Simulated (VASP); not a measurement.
# Yb3SnC (P1) in VASP: single point with LDA

Aim: the single point of Yb3SnC with LDA.

All numbers are computed with VASP 6.6.1; they aren't measurements. Logs are shortened: lines on timing, memory, paths and dates and some standing lists are left out, and cuts for length are marked.

### Step 1. The cell of the first run

The typed cell holds 5 atoms: a = 5.915 Å, b = 5.915 Å, c = 5.915 Å, α = 90.00°, β = 90.00°, γ = 90.00°.

### Step 2. Single point, LDA

File INCAR:

```
PREC = Accurate
ENCUT = 800
EDIFF = 1E-6
ISMEAR = -1
SIGMA = 0.05
LREAL = F
LASPH = T
NELM = 300
ALGO = All
ISIF = 2
LWAVE = F
LCHARG = T
GGA = CA
LVHAR = T
NBANDS = 53
GGA_COMPAT = F
LMAXMIX = 6
ISEARCH = 1
KPAR = 4
```

File KPOINTS:

```
Automatic mesh
0
Gamma
  3 3 3
```

File POSCAR:

```
Yb3SnC
1.0
    5.9148500000      0.0000000000      0.0000000000
    0.0000000000      5.9148500000      0.0000000000
    0.0000000000      0.0000000000      5.9148500000
Yb Sn C
3 1 1
Direct
    0.9966000000      0.4922700000      0.5012700000
    0.4977600000      0.9911300000      0.5136300000
    0.5173500000      0.4884600000      0.0037300000
    0.4992000000      0.4721000000      0.4926200000
    0.9959200000      0.0450549441      0.9881800000
```

Potentials or basis: VASP PAW PBE potentials, release 64 (Yb, Sn_d, C).

Launch:

```sh
> cat potpaw_PBE.64/Yb/POTCAR potpaw_PBE.64/Sn_d/POTCAR potpaw_PBE.64/C/POTCAR > POTCAR
> mpirun -np 4 vasp_std > vasp.out
```

OUTCAR:

```text
PREC = Accurate
   ENCUT = 800
   EDIFF = 1E-6
   ISMEAR = -1
   LREAL = F
   LASPH = T
   NELM = 300
   ISIF = 2
   GGA = CA

 ion  position               nearest neighbor table
   1  0.997  0.492  0.501-   4 2.94   4 2.98
   2  0.498  0.991  0.514-   4 2.85   4 3.07
   3  0.517  0.488  0.004-   4 2.90   4 3.03
   4  0.499  0.472  0.493-   2 2.85   3 2.90   1 2.94   1 2.98   3 3.03   2 3.07
   5  0.996  0.045  0.988-

  LATTYP: Found a simple cubic cell.
 ALAT       =     5.9148500000

  Lattice vectors:

 A1 = (   5.9148500000,   0.0000000000,   0.0000000000)
 A2 = (   0.0000000000,   5.9148500000,   0.0000000000)
 A3 = (   0.0000000000,   0.0000000000,   5.9148500000)

Analysis of symmetry for initial positions (statically):
=====================================================================
 Subroutine PRICEL returns:
 Original cell was already a primitive cell.

 Routine SETGRP: Setting up the symmetry group for a
 simple cubic supercell.

 Subroutine GETGRP returns: Found  1 space group operations
 (whereof  1 operations were pure point group operations)
 out of a pool of 48 trial point group operations.

The static configuration has the point symmetry C_1 .

Analysis of symmetry for dynamics (positions and initial velocities):
=====================================================================
 Subroutine PRICEL returns:
 Original cell was already a primitive cell.

 Routine SETGRP: Setting up the symmetry group for a
 simple cubic supercell.

 Subroutine GETGRP returns: Found  1 space group operations
 (whereof  1 operations were pure point group operations)
 out of a pool of 48 trial point group operations.

The dynamic configuration has the point symmetry C_1 .

 Subroutine INISYM returns: Found  1 space group operations
 (whereof  1 operations are pure point group operations),
 and found     1 'primitive' translations

----------------------------------------------------------------------------------------

                                     Primitive cell

  volume of cell :     206.9337

  direct lattice vectors                    reciprocal lattice vectors
[... 78 lines left out ...]
   LSORBIT =      F    spin-orbit coupling
   LASPH  =      T    aspherical Exc in radial PAW
   ENCUT  =  800.0 eV  58.80 Ry    7.67 a.u.  13.64 13.64 13.64*2*pi/ulx,y,z
   NELM   =    300;   NELMIN=  2; NELMDL= -5     # of ELM steps
   EDIFF  = 0.1E-05   stopping-criterion for ELM
   LREAL  =      F    real-space projection
   EDIFFG = 0.1E-04   stopping-criterion for IOM
   NSW    =      0    number of steps for IOM
   IBRION =     -1    ionic relax: 0-MD 1-quasi-New 2-CG
   NFREE  =      0    steps in history (QN), initial steepest desc. (CG)
   ISIF   =      2    stress and relaxation
   ISYM   =      2    0-nonsym 1-usesym 2-fastsym
   POTIM  = 0.5000    time-step for ionic-motion
   TEBEG  =    0.0;   TEEND  =   0.0 temperature during run
   PSTRESS=    0.0 pullay stress
   NELECT =      90.0000    total number of electrons
   NUPDOWN=      -1.0000    fix difference up-down
   EMIN   =  10.00;   EMAX   =-10.00  energy-range for DOS
   EFERMI =   0.00;   METHOD = LEGACY
   ISMEAR =    -1;   SIGMA  =   0.05  broadening in eV -4-tet -1-fermi 0-gaus
   EFERMI_NEDOS =   21; number of points for ismear=-14 and -15
   IALGO  =     58    algorithm
   IMIX   =      4    mixing-type and parameters
     AMIX     =   0.40;   BMIX     =  1.00
     AMIX_MAG =   1.60;   BMIX_MAG =  1.00
  volume/ion in A,a.u.               =      41.39       279.29
  Fermi-wavevector in a.u.,A,eV,Ry     =   1.240353  2.343927 20.932227  1.538475
  Thomas-Fermi vector in A             =   2.374797
   LORBIT       =      0    0 simple, 1 ext, 2 COOP (PROOUT), +10 PAW based schemes
   GGA     = CA    functional components
   LHFCALC =     F    Hartree Fock is set to
   AEXX    =    0.0000 exact exchange contribution
   IVDW    =     0    specifies the selected vdW correction
   LEPSILON=     F    determine dielectric tensor
   LRPA    =     F    only Hartree local field effects (RPA)
 non-spin polarized calculation
  energy-cutoff  :      800.00
  volume of cell :      206.93
 maximum number of plane-waves:     10779
 NGX is ok and might be reduce to    54

 number of electron      89.9999999 magnetization

 Free energy of the ion-electron system (eV)
  ---------------------------------------------------
  ext. energy  EPLUGINS =         0.00000000
  ---------------------------------------------------
  free energy    TOTEN  =       -19.57608067 eV

  energy without entropy =      -19.45325042  energy(sigma->0) =      -19.51466555

 E-fermi :   0.5092     XC(G=0):  -8.2693

 val. band max:        0.4888779422   @ k =   0.0000   0.3333   0.3333
 cond. band min:       0.5114144788   @ k =   0.3333   0.0000   0.3333
 fundamental gap:      0.0225365366
 Fermi energy:         0.5091941271

 k-point     1 :       0.0000    0.0000    0.0000
  band No.  band energies     occupation
      1     -51.0639      2.00000
      2     -51.0588      2.00000
      3     -51.0561      2.00000
      4     -23.6699      2.00000
      5     -23.6648      2.00000
      6     -23.6639      2.00000
[... 773 lines left out ...]
     52       3.0615      0.00000
     53       3.1183      0.00000

------------------------ aborting loop because EDIFF is reached ----------------------------------------

  FORCE on cell =-STRESS in cart. coord.  units (eV):
  Direction    XX          YY          ZZ          XY          YZ          ZX
  --------------------------------------------------------------------------------------
  -------------------------------------------------------------------------------------
  Total       -4.7755958     -4.2670972     -4.5747177      0.0935859     -0.1773194     -0.0181461
  in kB      -36.9748940    -33.0378605    -35.4196020      0.7245856     -1.3728894     -0.1404957
  external PRESSURE =     -35.1441189 kB  Pullay stress =       0.0000000 kB

 VOLUME and BASIS-vectors are now :
 -----------------------------------------------------------------------------
  energy-cutoff  :      800.00
  volume of cell :      206.93
      direct lattice vectors                 reciprocal lattice vectors
     5.914850000  0.000000000  0.000000000     0.169065995  0.000000000  0.000000000
     0.000000000  5.914850000  0.000000000     0.000000000  0.169065995  0.000000000
     0.000000000  0.000000000  5.914850000     0.000000000  0.000000000  0.169065995

 POSITION                                       TOTAL-FORCE (eV/Angst)
 -----------------------------------------------------------------------------------
      5.89474      2.91170      2.96494         0.125289     -0.248857      0.081041
      2.94418      5.86239      3.03804         0.012158     -0.668983      0.130977
      3.06005      2.88917      0.02206         0.094886     -0.263316     -0.447898
      2.95269      2.79240      2.91377        -0.119846      0.865918      0.391181
      5.89072      0.26649      5.84494        -0.112488      0.315238     -0.155301
 -----------------------------------------------------------------------------------
    total drift:                               -0.000875     -0.000442      0.000586

  FREE ENERGIE OF THE ION-ELECTRON SYSTEM (eV)
  ---------------------------------------------------
  free  energy   TOTEN  =       -19.5760806740 eV

  energy  without entropy=      -19.4532475859  energy(sigma->0) =      -19.51466413
```

stdout:

```text
POSCAR found type information on POSCAR YbSnC
 POSCAR found :  3 types and       5 ions
 scaLAPACK will be used
 -----------------------------------------------------------------------------
|                                                                             |
[... 99 lines left out ...]
 gam= 0.438 g(H,U,f)=  0.238E-01 0.221E-02 0.619E-03 ort(H,U,f) =-0.133E-02 0.954E-03 0.361E-03
 gam= 0.438 trial= 0.139  step=  0.1084 mean=  0.1393
 gam= 1.516 g(H,U,f)=  0.211E-01 0.131E-01 0.614E-02 ort(H,U,f) = 0.842E-02-0.601E-02-0.249E-02
 gam= 1.516 trial= 0.136  step=  0.1638 mean=  0.1362
 gam= 0.792 g(H,U,f)=  0.212E-01 0.861E-02 0.213E-02 ort(H,U,f) =-0.133E-03-0.776E-03 0.107E-02
 gam= 0.792 trial= 0.139  step=  0.0615 mean=  0.1390
 gam= 0.528 g(H,U,f)=  0.134
```

Wall time 5 min (4 MPI ranks of Intel Xeon 6975P-C (Granite Rapids), shared host); peak memory 0.73 GiB.

What came out:

| Quantity | Value |
| --- | --- |
| Free energy | -19.5761 eV |
| Pressure | -3.5 GPa |
| Largest force | 0.958 eV/Å |
| Band gap on the k mesh | zero (bands 45 and 46 overlap by 0.37 eV) |

Forces on the atoms (eV/Å):
```
Yb   0.125 -0.249  0.081
Yb   0.012 -0.669  0.131
Yb   0.095 -0.263 -0.448
Sn  -0.120  0.866  0.391
C   -0.112  0.315 -0.155
```

Stress tensor (GPa, compression positive):
```
-3.70  0.07 -0.01
 0.07 -3.30 -0.14
-0.01 -0.14 -3.54
```

Caveat: the cell stands under tension; the PAW data sets were made with another functional, which shifts forces and pressure a little; spin-orbit coupling is left out, which moves the levels of the heavy elements. Spin polarisation is off, so any magnetic state and its effect on volume and gap are missing.

The gap in the log of VASP goes by the Fermi energy; the results here count the filled bands.